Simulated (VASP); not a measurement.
# Fe (P6_3/mmc) in VASP: a series of runs

Runs on Fe. Level: r2SCAN. Tasks: single point.

Everything below comes from runs of VASP 6.6.1. Logs are shortened: lines on timing, memory, paths and dates and some standing lists are left out, and cuts for length are marked.

### 1 The cell of the first run

Symmetry: P6_3/mmc, No. 194, hexagonal system. Conventional cell: a = 2.434 Å, b = 2.434 Å, c = 3.842 Å, α = 90.00°, β = 90.00°, γ = 120.00°. Fe (site symmetry -6m2) has 12 Fe at 2.38 to 2.43 Å within 3.1 Å.

This isn't the form of Fe at room conditions, which is bcc.

### 2 Single point, r2SCAN, collinear spin, ferromagnetic start

POSCAR

```
Fe
1.0
    2.4341575853      0.0000000000      0.0000000000
   -1.2170787927      2.1080423057      0.0000000000
    0.0000000000      0.0000000000      3.8419344700
Fe
2
Direct
    0.3333333300      0.6666666700      0.2500000000
    0.6666666700      0.3333333300      0.7500000000
```

INCAR.step1

```
SYSTEM = Fe
PREC = Accurate
ENCUT = 660
ISMEAR = 0
SIGMA = 0.1
LREAL = .False.
LASPH = .True.
NELM = 200
ISPIN = 2
MAGMOM = 2.5 2.5
LMAXMIX = 4
NBANDS = 19
GGA = PE
ALGO = Normal
EDIFF = 1E-5
LWAVE = .True.
LCHARG = .False.
GGA_COMPAT = .False.
```

INCAR.step2

```
SYSTEM = Fe
PREC = Accurate
ENCUT = 660
EDIFF = 1E-6
ISMEAR = 0
SIGMA = 0.1
LREAL = .False.
LASPH = .True.
NELM = 200
ALGO = Normal
ISIF = 2
LWAVE = .False.
LCHARG = .False.
ISPIN = 2
MAGMOM = 2.5 2.5
LORBIT = 11
LMAXMIX = 4
METAGGA = R2SCAN
LMIXTAU = .True.
NBANDS = 19
ISTART = 1
GGA_COMPAT = .False.
```

KPOINTS

```
Automatic mesh
0
Gamma
  9 9 6
  0 0 0
```

Potentials or basis: VASP PAW PBE potentials, release 64 (Fe).

Run with:

```bash
> cat potpaw_PBE.64/Fe/POTCAR > POTCAR
> cp INCAR.step1 INCAR
> mpirun -np 1 vasp_std > vasp.out
> cp INCAR.step2 INCAR
> mpirun -np 1 vasp_std > vasp.out
```

OUTCAR:

```text
SYSTEM = Fe
   PREC = Accurate
   ENCUT = 660
   EDIFF = 1E-6
   ISMEAR = 0
   LREAL = .False.
   LASPH = .True.
   NELM = 200
   ISIF = 2
   ISPIN = 2
   LORBIT = 11
   METAGGA = R2SCAN
   ISTART = 1

 ion  position               nearest neighbor table
   1  0.333  0.667  0.250-   2 2.38   2 2.38   2 2.38   2 2.38   2 2.38   2 2.38
   2  0.667  0.333  0.750-   1 2.38   1 2.38   1 2.38   1 2.38   1 2.38   1 2.38

  LATTYP: Found a hexagonal cell.
 ALAT       =     2.4341575853
 C/A-ratio  =     1.5783425417

  Lattice vectors:

 A1 = (   2.4341575853,   0.0000000000,   0.0000000000)
 A2 = (  -1.2170787927,   2.1080423057,   0.0000000000)
 A3 = (   0.0000000000,   0.0000000000,   3.8419344700)

Analysis of symmetry for initial positions (statically):
=====================================================================
 Subroutine PRICEL returns:
 Original cell was already a primitive cell.

 Routine SETGRP: Setting up the symmetry group for a
 hexagonal supercell.

 Subroutine GETGRP returns: Found 24 space group operations
 (whereof 12 operations were pure point group operations)
 out of a pool of 24 trial point group operations.

The static configuration has the point symmetry D_3d.
 The point group associated with its full space group is D_6h.

Analysis of symmetry for dynamics (positions and initial velocities):
=====================================================================
 Subroutine PRICEL returns:
 Original cell was already a primitive cell.

 Routine SETGRP: Setting up the symmetry group for a
 hexagonal supercell.

 Subroutine GETGRP returns: Found 24 space group operations
 (whereof 12 operations were pure point group operations)
 out of a pool of 24 trial point group operations.

The dynamic configuration has the point symmetry D_3d.
 The point group associated with its full space group is D_6h.

Analysis of structural, dynamic, and magnetic symmetry:
=====================================================================
 Subroutine PRICEL returns:
 Original cell was already a primitive cell.

 Routine SETGRP: Setting up the symmetry group for a
 hexagonal supercell.

 Subroutine GETGRP returns: Found 24 space group operations
 (whereof 12 operations were pure point group operations)
 out of a pool of 24 trial point group operations.

The overall configuration has the point symmetry D_3d.
 The point group associated with its full space group is D_6h.

 Subroutine INISYM returns: Found 24 space group operations
 (whereof 12 operations are pure point group operations),
 and found     1 'primitive' translations

----------------------------------------------------------------------------------------

                                     Primitive cell

  volume of cell :      19.7141

  direct lattice vectors                    reciprocal lattice vectors
     2.434157585  0.000000000  0.000000000     0.410819746  0.237186891  0.000000000
    -1.217078793  2.108042306  0.000000000     0.000000000  0.474373781  0.000000000
     0.000000000  0.000000000  3.841934470     0.000000000  0.000000000  0.260285543

  length of vectors
     2.434157585  2.434157585  3.841934470     0.474373781  0.474373781  0.260285543

  position of ions in fractional coordinates (direct lattice)
     0.333333330  0.666666670  0.250000000
     0.666666670  0.333333330  0.750000000

  ion indices of the primitive-cell ions
   primitive index   ion index
                 1           1
                 2           2

----------------------------------------------------------------------------------------

 KPOINTS: Automatic mesh

Automatic generation of k-mesh.
 Grid dimensions read from file:
 generate k-points for:    9    9    6

 Generating k-lattice:

  Cartesian coordinates                     Fractional coordinates (reciprocal lattice)
     0.045646638  0.026354099  0.000000000     0.111111111  0.000000000  0.000000000
     0.000000000  0.052708198  0.000000000     0.000000000  0.111111111  0.000000000
     0.000000000  0.000000000  0.043380924     0.000000000  0.000000000  0.166666667

  Length of vectors
     0.052708198  0.052708198  0.043380924

  Shift w.r.t. Gamma in fractional coordinates (k-lattice)
     0.000000000  0.000000000  0.000000000

 Subroutine IBZKPT returns following result:
 ===========================================

 Found     48 irreducible k-points:

 Following reciprocal coordinates:
            Coordinates               Weight
  0.000000  0.000000  0.000000      1.000000
  0.111111  0.000000  0.000000      6.000000
  0.222222  0.000000  0.000000      6.000000
  0.333333  0.000000  0.000000      6.000000
  0.444444  0.000000  0.000000      6.000000
  0.111111  0.111111  0.000000      6.000000
[... 16 lines left out ...]
  0.333333  0.222222  0.166667     24.000000
  0.333333  0.333333  0.166667      4.000000
 [... further k-points ...]
   k-points           NKPTS =     48   k-points in BZ     NKDIM =     48   number of bands    NBANDS=     19
   number of dos      NEDOS =    301   number of ions     NIONS =      2
   total plane-waves  NPLWV =  12800
   dimension x,y,z NGX =    20 NGY =   20 NGZ =   32
   dimension x,y,z NGXF=    40 NGYF=   40 NGZF=   64
   ions per type =               2
   NGX,Y,Z   is equivalent  to a cutoff of  13.66, 13.66, 13.85 a.u.
   NGXF,Y,Z  is equivalent  to a cutoff of  27.32, 27.32, 27.69 a.u.
 SYSTEM =  Fe
   PREC   = accura    normal or accurate (medium, high low for compatibility)
   ISTART =      1    job   : 0-new  1-cont  2-samecut
   ICHARG =      0    charge: 1-file 2-atom 10-const
   ISPIN  =      2    spin polarized calculation?
   LNONCOLLINEAR =      F non collinear calculations
   LSORBIT =      F    spin-orbit coupling
   LASPH  =      T    aspherical Exc in radial PAW
   ENCUT  =  660.0 eV  48.51 Ry    6.96 a.u.   5.10  5.10  8.05*2*pi/ulx,y,z
   NELM   =    200;   NELMIN=  2; NELMDL=  0     # of ELM steps
   EDIFF  = 0.1E-05   stopping-criterion for ELM
   LREAL  =      F    real-space projection
   EDIFFG = 0.1E-04   stopping-criterion for IOM
   NSW    =      0    number of steps for IOM
   IBRION =     -1    ionic relax: 0-MD 1-quasi-New 2-CG
   NFREE  =      0    steps in history (QN), initial steepest desc. (CG)
   ISIF   =      2    stress and relaxation
   ISYM   =      2    0-nonsym 1-usesym 2-fastsym
   POTIM  = 0.5000    time-step for ionic-motion
   TEBEG  =    0.0;   TEEND  =   0.0 temperature during run
   PSTRESS=    0.0 pullay stress
   NELECT =      16.0000    total number of electrons
   NUPDOWN=      -1.0000    fix difference up-down
   EMIN   =  10.00;   EMAX   =-10.00  energy-range for DOS
   EFERMI =   0.00;   METHOD = LEGACY
   ISMEAR =     0;   SIGMA  =   0.10  broadening in eV -4-tet -1-fermi 0-gaus
   EFERMI_NEDOS =   21; number of points for ismear=-14 and -15
   IALGO  =     38    algorithm
   IMIX   =      4    mixing-type and parameters
     AMIX     =   0.40;   BMIX     =  1.00
     AMIX_MAG =   1.60;   BMIX_MAG =  1.00
  volume/ion in A,a.u.               =       9.86        66.52
  Fermi-wavevector in a.u.,A,eV,Ry     =   1.527058  2.885721 31.727505  2.331906
  Thomas-Fermi vector in A             =   2.635006
   LORBIT       =     11    0 simple, 1 ext, 2 COOP (PROOUT), +10 PAW based schemes
   METAGGA = R2SCAN    functional components
   LHFCALC =     F    Hartree Fock is set to
   AEXX    =    0.0000 exact exchange contribution
   IVDW    =     0    specifies the selected vdW correction
   LEPSILON=     F    determine dielectric tensor
   LRPA    =     F    only Hartree local field effects (RPA)
 spin polarized calculation
 Gauss-broadening in eV      SIGMA  =   0.10
  energy-cutoff  :      660.00
  volume of cell :       19.71
 maximum number of plane-waves:       780
   NGX = 11   NGY = 11   NGZ = 17

 number of electron      15.9999995 magnetization       0.0000046

 number of electron      15.9999995 magnetization      -0.0000020

 Free energy of the ion-electron system (eV)
  ---------------------------------------------------
  ext. energy  EPLUGINS =         0.00000000
  ---------------------------------------------------
  free energy    TOTEN  =       -27.40042434 eV

  energy without entropy =      -27.39196813  energy(sigma->0) =      -27.39619623

 E-fermi :   7.1272     XC(G=0): -15.2690

 val. band max:        7.0971182313   @ k =   0.2222   0.1111   0.0000
 cond. band min:       7.1982332297   @ k =   0.1111   0.1111   0.3333
 fundamental gap:      0.1011149983
 Fermi energy:         7.1271780094

 spin component 1

 k-point     1 :       0.0000    0.0000    0.0000
  band No.  band energies     occupation
      1      -2.4684      1.00000
      2       1.7894      1.00000
      3       5.3487      1.00000
      4       5.3487      1.00000
      5       5.5291      1.00000
      6       5.8537      1.00000
[... 11 lines left out ...]
     18      35.2863      0.00000
     19      35.9015      0.00000
[... 485 lines left out ...]
 k-point    24 :       0.3333    0.3333    0.1667
  band No.  band energies     occupation
      1       2.8668      1.00000
      2       3.3321      1.00000
      3       3.3321      1.00000
      4       3.5889      1.00000
      5       4.8720      1.00000
      6       4.8720      1.00000
[... 11 lines left out ...]
     18      28.5063      0.00000
     19      28.5063      0.00000

 [... further k-points ...]

 spin component 2

 k-point     1 :       0.0000    0.0000    0.0000
  band No.  band energies     occupation
      1      -2.4684      1.00000
      2       1.7894      1.00000
      3       5.3487      1.00000
      4       5.3487      1.00000
      5       5.5291      1.00000
      6       5.8537      1.00000
[... 11 lines left out ...]
     18      35.2863      0.00000
     19      35.9015      0.00000
[... 485 lines left out ...]
 k-point    24 :       0.3333    0.3333    0.1667
  band No.  band energies     occupation
      1       2.8668      1.00000
      2       3.3321      1.00000
      3       3.3321      1.00000
      4       3.5889      1.00000
      5       4.8720      1.00000
      6       4.8720      1.00000
[... 11 lines left out ...]
     18      28.5063      0.00000
     19      28.5063      0.00000

 [... further k-points ...]

------------------------ aborting loop because EDIFF is reached ----------------------------------------

  FORCE on cell =-STRESS in cart. coord.  units (eV):
  Direction    XX          YY          ZZ          XY          YZ          ZX
  --------------------------------------------------------------------------------------
  -------------------------------------------------------------------------------------
  Total       -0.0087468     -0.0087468      0.1809931      0.0000000     -0.0000000      0.0000000
  in kB       -0.7108545     -0.7108545     14.7093905      0.0000000     -0.0000000      0.0000000
  external PRESSURE =       4.4292272 kB  Pullay stress =       0.0000000 kB

 VOLUME and BASIS-vectors are now :
 -----------------------------------------------------------------------------
  energy-cutoff  :      660.00
  volume of cell :       19.71
      direct lattice vectors                 reciprocal lattice vectors
     2.434157585  0.000000000  0.000000000     0.410819746  0.237186891  0.000000000
    -1.217078793  2.108042306  0.000000000     0.000000000  0.474373781  0.000000000
     0.000000000  0.000000000  3.841934470     0.000000000  0.000000000  0.260285543

 POSITION                                       TOTAL-FORCE (eV/Angst)
 -----------------------------------------------------------------------------------
     -0.00000      1.40536      0.96048         0.000000      0.000000      0.000000
      1.21708      0.70268      2.88145        -0.000000      0.000000      0.000000
 -----------------------------------------------------------------------------------
    total drift:                                0.000000     -0.000000     -0.000000

  FREE ENERGIE OF THE ION-ELECTRON SYSTEM (eV)
  ---------------------------------------------------
  free  energy   TOTEN  =       -27.4004243372 eV

  energy  without entropy=      -27.3919681304  energy(sigma->0) =      -27.39619623

 total charge

# of ion       s       p       d       tot
------------------------------------------
    1        0.561   0.691   6.362   7.614
    2        0.561   0.691   6.362   7.614
--------------------------------------------------
tot          1.121   1.381  12.725  15.227

 magnetization (x)

# of ion       s       p       d       tot
------------------------------------------
    1        0.000   0.000  -0.000  -0.000
    2        0.000   0.000  -0.000  -0.000
--------------------------------------------------
tot          0.000   0.000  -0.000  -0.000
```

Wall time 1.7 min (1 thread of Oxide Virtual Turin-like, shared host); peak memory 0.14 GiB.

What came out:

- Free energy: -27.4004 eV
- Pressure: 0.4 GPa
- Band gap on the k mesh: zero (filled and empty bands overlap)
- Net moment: 0.00 μB per cell
- Valence electrons inside the program's atomic spheres: Fe 7.61

Stress tensor (GPa, compression positive):
```
-0.07  0.00  0.00
 0.00 -0.07  0.00
 0.00  0.00  1.47
```

Caveat: the moments typed at the start vanished in this run; the PAW data sets were made with another functional, which shifts forces and pressure a little.

### 3 Single point, r2SCAN, collinear spin, ferromagnetic start

This run uses another cell than the first one, of 11.29 Å³/atom.

POSCAR

```
Fe
1.0
    2.4625170455      0.0000000000      0.0000000000
   -1.2312585228      2.1326023186      0.0000000000
    0.0000000000      0.0000000000      4.3001865431
Fe
2
Direct
    0.3333333333      0.6666666667      0.2500000000
    0.6666666667      0.3333333333      0.7500000000
```

INCAR.step1

```
PREC = Accurate
ENCUT = 660
ISMEAR = 0
SIGMA = 0.1
LREAL = False
LASPH = True
NELM = 200
ISPIN = 2
MAGMOM = 2.82 2.82
LMAXMIX = 4
NBANDS = 19
GGA = PE
ALGO = Normal
EDIFF = 1E-5
LWAVE = True
LCHARG = False
GGA_COMPAT = False
```

INCAR.step2

```
PREC = Accurate
ENCUT = 660
EDIFF = 1E-6
ISMEAR = 0
SIGMA = 0.1
LREAL = False
LASPH = True
NELM = 200
ALGO = Normal
ISIF = 2
LWAVE = False
LCHARG = False
ISPIN = 2
MAGMOM = 2.82 2.82
LORBIT = 11
LMAXMIX = 4
METAGGA = R2SCAN
LMIXTAU = True
NBANDS = 19
ISTART = 1
GGA_COMPAT = False
```

KPOINTS

```
regular mesh
0
Gamma
  9 9 6
```

Potentials or basis: VASP PAW PBE potentials, release 64 (Fe).

Run with:

```bash
> cat potpaw_PBE.64/Fe/POTCAR > POTCAR
> cp INCAR.step1 INCAR
> mpirun -np 1 vasp_std > vasp.out
> cp INCAR.step2 INCAR
> mpirun -np 1 vasp_std > vasp.out
```

Wall time 4.9 min (1 thread of Oxide Virtual Turin-like, shared host); peak memory 0.17 GiB.

It converged, with:

```
Free energy                                           : -28.3130 eV
Pressure                                              : 12.4 GPa
Net moment                                            : 5.24 μB per cell
Site moments                                          : Fe +2.65 μB
Valence electrons inside the program's atomic spheres : Fe 7.31
```

Stress tensor (GPa, compression positive):
```
12.32  0.00  0.00
 0.00 12.32  0.00
 0.00  0.00 12.55
```

Levels at points of the mesh, in eV from the Fermi level:
Spin up:
```tsv
k point	band 8	band 9	band 10	band 11	band 12	band 13
(0.00, 0.00, 0.00)	-2.39	-2.39	-1.49	-1.49	-1.03	5.52
(0.00, 0.00, 0.50)	-3.21	-1.79	-1.79	-1.79	-1.79	13.26
```
Spin down:
```csv
k point,band 2,band 3,band 4,band 5,band 6,band 7,band 8,band 9
"(0.00, 0.00, 0.00)",-4.46,-1.42,-0.76,0.23,0.23,0.58,0.58,2.03
"(0.00, 0.00, 0.50)",-7.35,-1.44,-1.44,0.28,0.28,0.28,0.28,2.71
```

Caveat: the cell stands under pressure; the PAW data sets were made with another functional, which shifts forces and pressure a little.

The gap in the log of VASP goes by the Fermi energy; the results here count the filled bands.